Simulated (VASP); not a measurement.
# Se (Fd-3m) in VASP: a series of runs, part 2 of 2

VASP 6.6.1. The steps go on from the part before.

## (3) Single point, r2SCAN

This run uses another cell than the first one, of 31.11 Å³/atom.

Contents of POSCAR:

```
Se
1.0
    0.0000000000      3.1450534959      3.1450534959
    3.1450534959      0.0000000000      3.1450534959
    3.1450534959      3.1450534959      0.0000000000
Se
2
Direct
    0.1250000000      0.1250000000      0.1250000000
    0.8750000000      0.8750000000      0.8750000000
```

Contents of INCAR.step1:

```
SYSTEM = Se
PREC     = Accurate       ! precision mode
ENCUT    = 520            ! plane-wave cutoff, eV
ISMEAR   = -1             ! smearing method
SIGMA    = 0.1            ! smearing width, eV
LREAL    = .FALSE.        ! projectors in reciprocal space
LASPH    = .TRUE.         ! aspherical terms in the spheres
NELM     = 80             ! most SCF steps
NBANDS   = 13             ! bands
GGA      = PE             ! functional
ALGO     = Normal         ! electronic algorithm
EDIFF    = 1E-4           ! SCF threshold, eV
LWAVE    = .TRUE.         ! write WAVECAR
LCHARG   = .FALSE.        ! write CHGCAR
```

Contents of INCAR.step2:

```
SYSTEM = Se
PREC     = Accurate       ! precision mode
ENCUT    = 520            ! plane-wave cutoff, eV
EDIFF    = 1E-6           ! SCF threshold, eV
ISMEAR   = -1             ! smearing method
SIGMA    = 0.1            ! smearing width, eV
LREAL    = .FALSE.        ! projectors in reciprocal space
LASPH    = .TRUE.         ! aspherical terms in the spheres
NELM     = 80             ! most SCF steps
ALGO     = Normal         ! electronic algorithm
ISIF     = 2              ! what is computed and relaxed
LWAVE    = .FALSE.        ! write WAVECAR
LCHARG   = .FALSE.        ! write CHGCAR
METAGGA  = R2SCAN         ! meta-GGA
LMIXTAU  = .TRUE.       
NBANDS   = 13             ! bands
ISTART   = 1
```

Contents of KPOINTS:

```
Automatic mesh
0
G
  14 14 14
  0 0 0
```

Potentials or basis: VASP PAW PBE potentials, release 64 (Se).

Launch:

```
$ cat potpaw_PBE.64/Se/POTCAR > POTCAR
$ cp INCAR.step1 INCAR
$ mpirun -np 1 vasp_std > vasp.out
$ cp INCAR.step2 INCAR
$ mpirun -np 1 vasp_std > vasp.out
```

OUTCAR:

```text
SYSTEM = Se
   PREC = Accurate
   ENCUT = 520
   EDIFF = 1E-6
   ISMEAR = -1
   LREAL = .FALSE.
   LASPH = .TRUE.
   NELM = 80
   ISIF = 2
   METAGGA = R2SCAN
   ISTART = 1

 ion  position               nearest neighbor table
   1  0.125  0.125  0.125-   2 2.72   2 2.72   2 2.72   2 2.72
   2  0.875  0.875  0.875-   1 2.72   1 2.72   1 2.72   1 2.72

  LATTYP: Found a face centered cubic cell.
 ALAT       =     6.2901069918

  Lattice vectors:

 A1 = (   0.0000000000,   3.1450534959,   3.1450534959)
 A2 = (   3.1450534959,   0.0000000000,   3.1450534959)
 A3 = (   3.1450534959,   3.1450534959,   0.0000000000)

Analysis of symmetry for initial positions (statically):
=====================================================================
 Subroutine PRICEL returns:
 Original cell was already a primitive cell.

 Routine SETGRP: Setting up the symmetry group for a
 face centered cubic supercell.

 Subroutine GETGRP returns: Found 48 space group operations
 (whereof 12 operations were pure point group operations)
 out of a pool of 48 trial point group operations.

The static configuration has the point symmetry D_3d.
[... 175 lines left out ...]
      4      -1.6932      2.00000
      5      -1.6932      2.00000
      6       1.1543      1.99948
      7       1.1543      1.99948
      8       1.1543      1.99948
      9       6.7193      0.00000
     10      10.1260      0.00000
     11      10.1260      0.00000
     12      12.0482      0.00000
     13      12.0482      0.00000
[... 354 lines left out ...]
  band No.  band energies     occupation
      1     -13.5924      2.00000
      2      -9.6878      2.00000
      3      -2.5864      2.00000
      4      -2.4549      2.00000
      5      -1.0748      2.00000
      6       0.9858      1.99990
      7       2.3816      0.03501
      8       2.5468      0.00680
      9       8.2572      0.00000
     10       8.5660      0.00000
     11      10.4662      0.00000
     12      12.1716      0.00000
     13      13.8491      0.00000

 [... further k-points ...]

------------------------ aborting loop because EDIFF is reached ----------------------------------------

  FORCE on cell =-STRESS in cart. coord.  units (eV):
  Direction    XX          YY          ZZ          XY          YZ          ZX
  --------------------------------------------------------------------------------------
  -------------------------------------------------------------------------------------
  Total       -0.0233422     -0.0233422     -0.0233422     -0.0000000     -0.0000000      0.0000000
  in kB       -0.6010873     -0.6010873     -0.6010873     -0.0000000     -0.0000000      0.0000000
  external PRESSURE =      -0.6010873 kB  Pullay stress =       0.0000000 kB

 VOLUME and BASIS-vectors are now :
 -----------------------------------------------------------------------------
  energy-cutoff  :      520.00
  volume of cell :       62.22
      direct lattice vectors                 reciprocal lattice vectors
     0.000000000  3.145053496  3.145053496    -0.158979808  0.158979808  0.158979808
     3.145053496  0.000000000  3.145053496     0.158979808 -0.158979808  0.158979808
     3.145053496  3.145053496  0.000000000     0.158979808  0.158979808 -0.158979808

 POSITION                                       TOTAL-FORCE (eV/Angst)
 -----------------------------------------------------------------------------------
      0.78626      0.78626      0.78626        -0.000000     -0.000000      0.000000
      5.50384      5.50384      5.50384         0.000000      0.000000     -0.000000
 -----------------------------------------------------------------------------------
    total drift:                               -0.000000      0.000000      0.000000

  FREE ENERGIE OF THE ION-ELECTRON SYSTEM (eV)
  ---------------------------------------------------
  free  energy   TOTEN  =       -27.3119637955 eV

  energy  without entropy=      -27.2566362781  energy(sigma->0) =      -27.28430004
```

OUTCAR.step1:

```text
SYSTEM = Se
   PREC = Accurate
   ENCUT = 520
   ISMEAR = -1
   LREAL = .FALSE.
   LASPH = .TRUE.
[... 607 lines left out ...]
      0.78626      0.78626      0.78626         0.000000     -0.000000     -0.000000
      5.50384      5.50384      5.50384        -0.000000      0.000000      0.000000
 -----------------------------------------------------------------------------------
    total drift:                               -0.000000      0.000000      0.000000

  FREE ENERGIE OF THE ION-ELECTRON SYSTEM (eV)
  ---------------------------------------------------
  free  energy   TOTEN  =        -6.0189204858 eV

  energy  without entropy=       -5.9624409922  energy(sigma->0) =       -5.99068074
```

OSZICAR.step1:

```text
N       E                     dE             d eps       ncg     rms          rms(c)
DAV:   1     0.493114278844E+02    0.49311E+02   -0.47810E+03  2704   0.752E+02
DAV:   2    -0.279400903269E+01   -0.52105E+02   -0.49472E+02  3773   0.124E+02
DAV:   3    -0.599208060469E+01   -0.31981E+01   -0.31625E+01  3339   0.332E+01
DAV:   4    -0.601978553930E+01   -0.27705E-01   -0.27696E-01  3189   0.360E+00
DAV:   5    -0.601997871593E+01   -0.19318E-03   -0.19317E-03  3499   0.312E-01    0.551E+00
DAV:   6    -0.601922999267E+01    0.74872E-03   -0.11231E-03  3269   0.259E-01    0.330E+00
DAV:   7    -0.601885675698E+01    0.37324E-03   -0.29371E-03  3239   0.401E-01    0.441E-02
DAV:   8    -0.601892048577E+01   -0.63729E-04   -0.72160E-05  2287   0.548E-02
   1 F= -.60189205E+01 E0= -.59906807E+01  d E =-.564795E-01
```

It took 1.7 min on 1 thread of Intel Xeon 6975P-C (Granite Rapids), shared host; peak memory 0.25 GiB.

What came out:

```
Free energy            : -27.3120 eV
Pressure               : -0.1 GPa
Band gap on the k mesh : zero (bands 6 and 7 overlap by 1.14 eV)
```

Caveat: the PAW data sets were made with another functional, which shifts forces and pressure a little.

## (4) Relaxation of cell and atoms, r2SCAN

This run uses another cell than the first one, of 29.44 Å³/atom.

Contents of POSCAR:

```
Se
1.0
    0.0000000000      3.0878327507      3.0878327507
    3.0878327507      0.0000000000      3.0878327507
    3.0878327507      3.0878327507      0.0000000000
Se
2
Direct
    0.1250000000      0.1250000000      0.1250000000
    0.8750000000      0.8750000000      0.8750000000
```

Contents of INCAR.step1:

```
  PREC = Accurate
  ENCUT = 600
  ISMEAR = -1
  SIGMA = 0.1
  LREAL = F
  LASPH = T
  NELM = 100
  GGA = PE
  ALGO = Normal
  EDIFF = 1E-4
  LWAVE = T
  LCHARG = F
```

Contents of INCAR.step2:

```
  PREC = Accurate
  ENCUT = 600
  EDIFF = 1E-6
  ISMEAR = -1
  SIGMA = 0.1
  LREAL = F
  LASPH = T
  NELM = 100
  ALGO = Normal
  ISIF = 3
  LWAVE = F
  LCHARG = F
  METAGGA = R2SCAN
  LMIXTAU = T
  IBRION = 2
  NSW = 80
  EDIFFG = -0.01
  ISTART = 1
```

Contents of KPOINTS:

```
Automatic mesh
0
Gamma
  9 9 9
```

Launch:

```
$ cat potpaw_PBE.64/Se/POTCAR > POTCAR
$ cp INCAR.step1 INCAR
$ mpirun -np 1 vasp_std > vasp.out
$ cp INCAR.step2 INCAR
$ mpirun -np 1 vasp_std > vasp.out
```

Wall time 1.7 min (1 thread of Intel Xeon 6975P-C (Granite Rapids), shared host); peak memory 0.23 GiB.

Results (log left out):

* Free energy: -27.3116 eV
* Relaxed volume: 31.06 Å³/atom
* Relaxed cell: a = 4.446 Å, b = 4.446 Å, c = 4.446 Å, α = 60.00°, β = 60.00°, γ = 60.00°
* Space group after relaxing (to 0.1 Å): Fd-3m (No. 227)
* Energy gained by relaxing: 12.3 meV/atom
* Ionic steps: 3
* Pressure after relaxing: 0.0 GPa
* Band gap on the k mesh: zero (bands 6 and 7 overlap by 1.12 eV)

Step by step:
| step | energy change (eV) | largest force (eV/Å) | pressure (GPa) | volume (Å³) |
| --- | --- | --- | --- | --- |
| 1 | 0.0000 | 0.0000 | 2.54 | 58.88 |
| 2 | -0.0233 | 0.0000 | -0.55 | 62.95 |
| 3 | -0.0247 | 0.0000 | 0.02 | 62.13 |

Final structure:
```yaml
crystal:
  lattice:
    - [0.00000, 3.14351, 3.14351]
    - [3.14351, 0.00000, 3.14351]
    - [3.14351, 3.14351, 0.00000]
  atoms:
    - { symbol: Se, position: [0.12500, 0.12500, 0.12500] }
    - { symbol: Se, position: [0.87500, 0.87500, 0.87500] }
```

Levels at points of the mesh, in eV from the Fermi level:
```
           k point  band 4  band 5  band 6  band 7  band 8  band 9
(0.00, 0.00, 0.00)   -3.68   -3.68   -0.83   -0.83   -0.83    4.74
```

Caveat: the PAW data sets were made with another functional, which shifts forces and pressure a little.

## (5) Single point, r2SCAN, non-collinear spin, zero start, spin-orbit coupling

This run uses another cell than the first one, of 31.11 Å³/atom.

Contents of POSCAR:

```
Se
1.0
    0.0000000000      3.1450534959      3.1450534959
    3.1450534959      0.0000000000      3.1450534959
    3.1450534959      3.1450534959      0.0000000000
Se
2
Direct
    0.1250000000      0.1250000000      0.1250000000
    0.8750000000      0.8750000000      0.8750000000
```

Contents of INCAR.step1:

```
SYSTEM = Se
  PREC = Accurate
  ENCUT = 520
  ISMEAR = -1
  SIGMA = 0.1
  LREAL = .False.
  LASPH = .True.
  NELM = 150
  MAGMOM = 0 0 0 0 0 0
  LSORBIT = .True.
  GGA_COMPAT = .False.
  NBANDS = 24
  GGA = PE
  ALGO = Normal
  EDIFF = 1E-4
  LWAVE = .True.
  LCHARG = .False.
```

Contents of INCAR.step2:

```
SYSTEM = Se
  PREC = Accurate
  ENCUT = 520
  EDIFF = 1E-6
  ISMEAR = -1
  SIGMA = 0.1
  LREAL = .False.
  LASPH = .True.
  NELM = 150
  ALGO = Normal
  ISIF = 2
  LWAVE = .False.
  LCHARG = .False.
  MAGMOM = 0 0 0 0 0 0
  LORBIT = 11
  LSORBIT = .True.
  GGA_COMPAT = .False.
  LORBMOM = .True.
  METAGGA = R2SCAN
  LMIXTAU = .True.
  NBANDS = 24
  ISTART = 1
```

Contents of KPOINTS:

```
regular mesh
0
Gamma
  9 9 9
  0 0 0
```

Launch:

```
$ cat potpaw_PBE.64/Se/POTCAR > POTCAR
$ cp INCAR.step1 INCAR
$ mpirun -np 1 vasp_ncl > vasp.out
$ cp INCAR.step2 INCAR
$ mpirun -np 1 vasp_ncl > vasp.out
```

It took 4.2 min on 1 thread of Intel Xeon 6975P-C (Granite Rapids), shared host; peak memory 0.47 GiB.

Results (log left out):

```yaml
Free_energy: -27.3693 eV
Pressure: 0.1 GPa
Net_moment: 0.00 μB per cell
Valence_electrons_inside_the_program's_atomic_spheres: Se 3.68
```

Moments on the atoms (μB; x, y, z):
```
Se  0.00 0.00 0.00
Se  0.00 0.00 0.00
```

Caveat: the PAW data sets were made with another functional, which shifts forces and pressure a little.

## (6) Overview

```csv
task,spin,cell,k mesh,cutoff (eV),gap on the mesh (eV),pressure (GPa)
single point,off,"a = 4.619 Å, angles 60.0°, 2 atoms",10 × 10 × 10,520,none,-3.8
single point,off,"a = 4.448 Å, angles 60.0°, 2 atoms",14 × 14 × 14,520,none,-0.1
relaxation of cell and atoms,off,"relaxed from a = 4.367 Å, angles 60.0°, 2 atoms",9 × 9 × 9,600,none,0.0
single point,"non-collinear, zero start, SOC","a = 4.448 Å, angles 60.0°, 2 atoms",9 × 9 × 9,520,-,0.1
```

Alike in all rows: level r2SCAN; potentials or basis VASP PAW PBE potentials, release 64 (Se); smearing fermi-dirac 0.1 eV.

Caveats: the PAW data sets were made with another functional, which shifts forces and pressure a little; the cell stands under tension (at least some runs).

Absolute energies hang on the potentials; compare differences alone.
